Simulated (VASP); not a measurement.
# Mo (Im-3m) in VASP: single point with PBE

Aim: the single point of Mo with PBE.

Program: VASP 6.6.1. These are calculated values, not measurements. Logs are shortened: lines on timing, memory, paths and dates and some standing lists are left out, and cuts for length are marked.

### 1 The cell of the first run

The structure is cubic, space group Im-3m (No. 229). Conventional cell: a = 3.160 Å, b = 3.160 Å, c = 3.160 Å, α = 90.00°, β = 90.00°, γ = 90.00°. Within 3.6 Å of Mo (site symmetry m-3m) lie 14 Mo at 2.74 to 3.16 Å.

### 2 Single point, PBE

Input file INCAR:

```
SYSTEM = Mo
PREC = Accurate ; ENCUT = 500
EDIFF = 1E-6 ; ISMEAR = 0
SIGMA = 0.1 ; LREAL = .False.
LASPH = .True. ; NELM = 120
ALGO = Normal ; ISIF = 2
LWAVE = .False. ; LCHARG = .False.
GGA = PE ; NBANDS = 13
GGA_COMPAT = .False.
```

Input file KPOINTS:

```
regular mesh
0
Gamma
  18 18 18
  0 0 0
```

Input file POSCAR:

```
Mo
1.0
   -1.5802206766      1.5802206766      1.5802206766
    1.5802206766     -1.5802206766      1.5802206766
    1.5802206766      1.5802206766     -1.5802206766
Mo
1
Direct
    0.0000000000      0.0000000000      0.0000000000
```

Potentials or basis: VASP PAW PBE potentials, release 64 (Mo_sv).

Started as:

```
$ cat potpaw_PBE.64/Mo_sv/POTCAR > POTCAR
$ mpirun -np 1 vasp_std > vasp.out
```

OUTCAR:

```text
SYSTEM = Mo
   PREC = Accurate
   ENCUT = 500
   EDIFF = 1E-6
   ISMEAR = 0
   LREAL = .False.
   LASPH = .True.
   NELM = 120
   ISIF = 2
   GGA = PE

 ion  position               nearest neighbor table
   1  0.000  0.000  0.000-

  LATTYP: Found a body centered cubic cell.
 ALAT       =     3.1604413532

  Lattice vectors:

 A1 = (  -1.5802206766,   1.5802206766,   1.5802206766)
 A2 = (   1.5802206766,  -1.5802206766,   1.5802206766)
 A3 = (   1.5802206766,   1.5802206766,  -1.5802206766)

Analysis of symmetry for initial positions (statically):
=====================================================================
 Subroutine PRICEL returns:
 Original cell was already a primitive cell.

 Routine SETGRP: Setting up the symmetry group for a
 body centered cubic supercell.

 Subroutine GETGRP returns: Found 48 space group operations
 (whereof 48 operations were pure point group operations)
 out of a pool of 48 trial point group operations.

The static configuration has the point symmetry O_h .

Analysis of symmetry for dynamics (positions and initial velocities):
=====================================================================
 Subroutine PRICEL returns:
 Original cell was already a primitive cell.

 Routine SETGRP: Setting up the symmetry group for a
 body centered cubic supercell.

 Subroutine GETGRP returns: Found 48 space group operations
 (whereof 48 operations were pure point group operations)
 out of a pool of 48 trial point group operations.

The dynamic configuration has the point symmetry O_h .

 Subroutine INISYM returns: Found 48 space group operations
 (whereof 48 operations are pure point group operations),
 and found     1 'primitive' translations

----------------------------------------------------------------------------------------

                                     Primitive cell

  volume of cell :      15.7839

  direct lattice vectors                    reciprocal lattice vectors
    -1.580220677  1.580220677  1.580220677     0.000000000  0.316411503  0.316411503
     1.580220677 -1.580220677  1.580220677     0.316411503  0.000000000  0.316411503
     1.580220677  1.580220677 -1.580220677     0.316411503  0.316411503  0.000000000

  length of vectors
     2.737022499  2.737022499  2.737022499     0.447473439  0.447473439  0.447473439

  position of ions in fractional coordinates (direct lattice)
     0.000000000  0.000000000  0.000000000

  ion indices of the primitive-cell ions
   primitive index   ion index
                 1           1

----------------------------------------------------------------------------------------

 KPOINTS: regular mesh

Automatic generation of k-mesh.
 Grid dimensions read from file:
 generate k-points for:   18   18   18

 Generating k-lattice:

  Cartesian coordinates                     Fractional coordinates (reciprocal lattice)
     0.000000000  0.017578417  0.017578417     0.055555556  0.000000000  0.000000000
     0.017578417  0.000000000  0.017578417     0.000000000  0.055555556  0.000000000
     0.017578417  0.017578417  0.000000000     0.000000000  0.000000000  0.055555556

  Length of vectors
     0.024859636  0.024859636  0.024859636

  Shift w.r.t. Gamma in fractional coordinates (k-lattice)
     0.000000000  0.000000000  0.000000000

 Subroutine IBZKPT returns following result:
 ===========================================

 Found    195 irreducible k-points:

 Following reciprocal coordinates:
            Coordinates               Weight
  0.000000  0.000000  0.000000      1.000000
  0.055556  0.000000  0.000000     12.000000
  0.111111  0.000000  0.000000     12.000000
  0.166667  0.000000  0.000000     12.000000
  0.222222  0.000000  0.000000     12.000000
  0.277778  0.000000  0.000000     12.000000
[... 16 lines left out ...]
  0.333333  0.111111  0.000000     48.000000
  0.388889  0.111111  0.000000     48.000000
 [... further k-points ...]
   k-points           NKPTS =    195   k-points in BZ     NKDIM =    195   number of bands    NBANDS=     13
   number of dos      NEDOS =    301   number of ions     NIONS =      1
   total plane-waves  NPLWV =   8000
   dimension x,y,z NGX =    20 NGY =   20 NGZ =   20
   dimension x,y,z NGXF=    40 NGYF=   40 NGZF=   40
   ions per type =               1
   NGX,Y,Z   is equivalent  to a cutoff of  12.15, 12.15, 12.15 a.u.
   NGXF,Y,Z  is equivalent  to a cutoff of  24.30, 24.30, 24.30 a.u.
 SYSTEM =  Mo
   PREC   = accura    normal or accurate (medium, high low for compatibility)
   ISTART =      0    job   : 0-new  1-cont  2-samecut
   ICHARG =      2    charge: 1-file 2-atom 10-const
   ISPIN  =      1    spin polarized calculation?
   LNONCOLLINEAR =      F non collinear calculations
   LSORBIT =      F    spin-orbit coupling
   LASPH  =      T    aspherical Exc in radial PAW
   ENCUT  =  500.0 eV  36.75 Ry    6.06 a.u.   4.99  4.99  4.99*2*pi/ulx,y,z
   NELM   =    120;   NELMIN=  2; NELMDL= -5     # of ELM steps
   EDIFF  = 0.1E-05   stopping-criterion for ELM
   LREAL  =      F    real-space projection
   EDIFFG = 0.1E-04   stopping-criterion for IOM
   NSW    =      0    number of steps for IOM
   IBRION =     -1    ionic relax: 0-MD 1-quasi-New 2-CG
   NFREE  =      0    steps in history (QN), initial steepest desc. (CG)
   ISIF   =      2    stress and relaxation
   ISYM   =      2    0-nonsym 1-usesym 2-fastsym
   POTIM  = 0.5000    time-step for ionic-motion
   TEBEG  =    0.0;   TEEND  =   0.0 temperature during run
   PSTRESS=    0.0 pullay stress
   NELECT =      14.0000    total number of electrons
   NUPDOWN=      -1.0000    fix difference up-down
   EMIN   =  10.00;   EMAX   =-10.00  energy-range for DOS
   EFERMI =   0.00;   METHOD = LEGACY
   ISMEAR =     0;   SIGMA  =   0.10  broadening in eV -4-tet -1-fermi 0-gaus
   EFERMI_NEDOS =   21; number of points for ismear=-14 and -15
   IALGO  =     38    algorithm
   IMIX   =      4    mixing-type and parameters
     AMIX     =   0.40;   BMIX     =  1.00
     AMIX_MAG =   1.60;   BMIX_MAG =  1.00
  volume/ion in A,a.u.               =      15.78       106.51
  Fermi-wavevector in a.u.,A,eV,Ry     =   1.572943  2.972432 33.662869  2.474151
  Thomas-Fermi vector in A             =   2.674302
   LORBIT       =      0    0 simple, 1 ext, 2 COOP (PROOUT), +10 PAW based schemes
   GGA     = PE    functional components
   LHFCALC =     F    Hartree Fock is set to
   AEXX    =    0.0000 exact exchange contribution
   IVDW    =     0    specifies the selected vdW correction
   LEPSILON=     F    determine dielectric tensor
   LRPA    =     F    only Hartree local field effects (RPA)
 non-spin polarized calculation
 Gauss-broadening in eV      SIGMA  =   0.10
  energy-cutoff  :      500.00
  volume of cell :       15.78
 maximum number of plane-waves:       418
   NGX =  9   NGY =  9   NGZ =  9

 number of electron      14.0000004 magnetization

 Free energy of the ion-electron system (eV)
  ---------------------------------------------------
  ext. energy  EPLUGINS =         0.00000000
  ---------------------------------------------------
  free energy    TOTEN  =       -10.93494471 eV

  energy without entropy =      -10.93229259  energy(sigma->0) =      -10.93361865

 E-fermi :  12.4557     XC(G=0): -13.3359

 val. band max:       12.4360808898   @ k =   0.3889   0.1111   0.0000
 cond. band min:      12.4594010493   @ k =  -0.3889   0.4444   0.2778
 fundamental gap:      0.0233201595
 Fermi energy:        12.4556511433

 k-point     1 :       0.0000    0.0000    0.0000
  band No.  band energies     occupation
      1     -48.8417      2.00000
      2     -22.1300      2.00000
      3     -22.1300      2.00000
      4     -22.1300      2.00000
      5       5.2345      2.00000
      6      11.0926      2.00000
      7      11.0926      2.00000
      8      11.0926      2.00000
      9      14.0826      0.00000
     10      14.0826      0.00000
     11      27.2554      0.00000
     12      27.2554      0.00000
     13      27.2554      0.00000

 k-point     2 :       0.0556    0.0000    0.0000
  band No.  band energies     occupation
      1     -48.8341      2.00000
      2     -22.1738      2.00000
      3     -22.1435      2.00000
      4     -22.1303      2.00000
      5       5.3702      2.00000
      6      11.0162      2.00000
      7      11.0806      2.00000
      8      11.2192      2.00000
      9      13.9688      0.00000
     10      14.0845      0.00000
     11      27.3573      0.00000
     12      27.4836      0.00000
     13      27.5215      0.00000

 k-point     3 :       0.1111    0.0000    0.0000
  band No.  band energies     occupation
      1     -48.8125      2.00000
      2     -22.2989      2.00000
      3     -22.1823      2.00000
      4     -22.1312      2.00000
      5       5.7580      2.00000
      6      10.8038      2.00000
      7      11.0269      2.00000
      8      11.5939      2.00000
      9      13.7175      0.00000
     10      14.0954      0.00000
     11      27.5998      0.00000
     12      28.1490      0.00000
     13      28.1811      0.00000

 k-point     4 :       0.1667    0.0000    0.0000
  band No.  band energies     occupation
      1     -48.7791      2.00000
      2     -22.4873      2.00000
      3     -22.2413      2.00000
      4     -22.1326      2.00000
      5       6.3312      2.00000
      6      10.4980      2.00000
      7      10.9137      2.00000
      8      12.2005      1.99969
      9      13.5199      0.00000
     10      14.1274      0.00000
     11      27.7654      0.00000
     12      28.8218      0.00000
     13      29.2011      0.00000

 k-point     5 :       0.2222    0.0000    0.0000
  band No.  band energies     occupation
      1     -48.7378      2.00000
      2     -22.7135      2.00000
      3     -22.3129      2.00000
      4     -22.1344      2.00000
      5       6.9467      2.00000
      6      10.1502      2.00000
      7      10.8352      2.00000
      8      13.0105      0.00000
      9      13.5019      0.00000
     10      14.1932      0.00000
     11      27.5232      0.00000
     12      28.8407      0.00000
     13      30.5724      0.00000
[... 257 lines left out ...]
 k-point    22 :       0.2778    0.1111    0.0000
  band No.  band energies     occupation
      1     -48.6406      2.00000
      2     -23.1626      2.00000
      3     -22.4866      2.00000
      4     -22.1948      2.00000
      5       7.8284      2.00000
      6       9.5674      2.00000
      7      11.0689      2.00000
      8      13.5989      0.00000
      9      14.6886      0.00000
     10      15.7905      0.00000
     11      26.0446      0.00000
     12      26.9370      0.00000
     13      31.4642      0.00000

 k-point    23 :       0.3333    0.1111    0.0000
  band No.  band energies     occupation
      1     -48.6083      2.00000
      2     -23.3091      2.00000
      3     -22.5559      2.00000
      4     -22.1979      2.00000
      5       7.7120      2.00000
      6       9.3627      2.00000
      7      11.8103      2.00000
      8      13.8634      0.00000
      9      14.8545      0.00000
     10      16.8918      0.00000
     11      24.9993      0.00000
     12      25.8358      0.00000
     13      30.2219      0.00000

 k-point    24 :       0.3889    0.1111    0.0000
  band No.  band energies     occupation
      1     -48.5872      2.00000
      2     -23.4034      2.00000
      3     -22.6011      2.00000
      4     -22.1997      2.00000
      5       7.5801      2.00000
      6       9.2370      2.00000
      7      12.4361      1.21804
      8      13.9827      0.00000
      9      15.1013      0.00000
     10      17.7573      0.00000
     11      24.0219      0.00000
     12      25.1826      0.00000
     13      29.3157      0.00000

 [... further k-points ...]

------------------------ aborting loop because EDIFF is reached ----------------------------------------

  FORCE on cell =-STRESS in cart. coord.  units (eV):
  Direction    XX          YY          ZZ          XY          YZ          ZX
  --------------------------------------------------------------------------------------
  -------------------------------------------------------------------------------------
  Total        0.0525539      0.0525539      0.0525539     -0.0000000     -0.0000000      0.0000000
  in kB        5.3346014      5.3346014      5.3346014     -0.0000000     -0.0000000      0.0000000
  external PRESSURE =       5.3346014 kB  Pullay stress =       0.0000000 kB

 VOLUME and BASIS-vectors are now :
 -----------------------------------------------------------------------------
  energy-cutoff  :      500.00
  volume of cell :       15.78
      direct lattice vectors                 reciprocal lattice vectors
    -1.580220677  1.580220677  1.580220677     0.000000000  0.316411503  0.316411503
     1.580220677 -1.580220677  1.580220677     0.316411503  0.000000000  0.316411503
     1.580220677  1.580220677 -1.580220677     0.316411503  0.316411503  0.000000000

 POSITION                                       TOTAL-FORCE (eV/Angst)
 -----------------------------------------------------------------------------------
      0.00000      0.00000      0.00000        -0.000000     -0.000000     -0.000000
 -----------------------------------------------------------------------------------
    total drift:                                0.000000     -0.000000      0.000000

  FREE ENERGIE OF THE ION-ELECTRON SYSTEM (eV)
  ---------------------------------------------------
  free  energy   TOTEN  =       -10.9349447125 eV

  energy  without entropy=      -10.9322925924  energy(sigma->0) =      -10.93361865
```

Run time: 26 s. Hardware: 1 thread of Intel Xeon 8481C, shared host; peak memory 0.15 GiB.

Results:

```
Free energy            : -10.9349 eV
Pressure               : 0.5 GPa
Band gap on the k mesh : zero (bands 7 and 8 overlap by 5.27 eV)
```

The gap in the log of VASP goes by the Fermi energy; the results here count the filled bands.